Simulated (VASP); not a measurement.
The system is V.

```
CELL_PARAMETERS angstrom
-1.51435 1.51435 1.51435
1.51435 -1.51435 1.51435
1.51435 1.51435 -1.51435
ATOMIC_POSITIONS crystal
V 0.00000 0.00000 0.00000
```

```yaml
Program: VASP 6.6.1
Task: relaxation of volume and atoms at fixed shape
Functional: PBE
Potentials_or_basis: VASP PAW PBE potentials, release 64 (V_sv)
Cutoff: 500 eV
k_mesh: 9 × 9 × 9
Occupations: fermi-dirac, width 0.05 eV
Spin: collinear spin, ferromagnetic start
Starting_moments: "[1.5] μB"
```

At the start: pressure -5.4 GPa; volume 13.89 Å³/atom.

Task: Where does the relaxation end?

Result: Over 3 steps the energy falls by 7.8 meV/atom and the volume is 13.44 Å³/atom (-3.3 %); space group Im-3m (No. 229, to 0.1 Å) before and after; moment 0.00 μB per cell.

The path:
| step | energy change (eV) | largest force (eV/Å) | pressure (GPa) | volume (Å³) |
| --- | --- | --- | --- | --- |
| 1 | 0.0000 | 0.0000 | -5.40 | 13.89 |
| 2 | 0.0013 | 0.0000 | 6.52 | 12.97 |
| 3 | -0.0078 | 0.0000 | -0.05 | 13.44 |

Final structure:
```yaml
crystal:
  lattice:
    - [-1.49776, 1.49776, 1.49776]
    - [1.49776, -1.49776, 1.49776]
    - [1.49776, 1.49776, -1.49776]
  atoms:
    - { symbol: V, position: [0.00000, 0.00000, 0.00000] }
```

Caveat: the moments typed at the start vanished in this run.

Cost: the PBE cell relaxation behind this took 20 s on one MPI rank of Intel Xeon 8481C. The command was `mpirun -np 1 vasp_std > vasp.out`. The host was shared with other jobs.
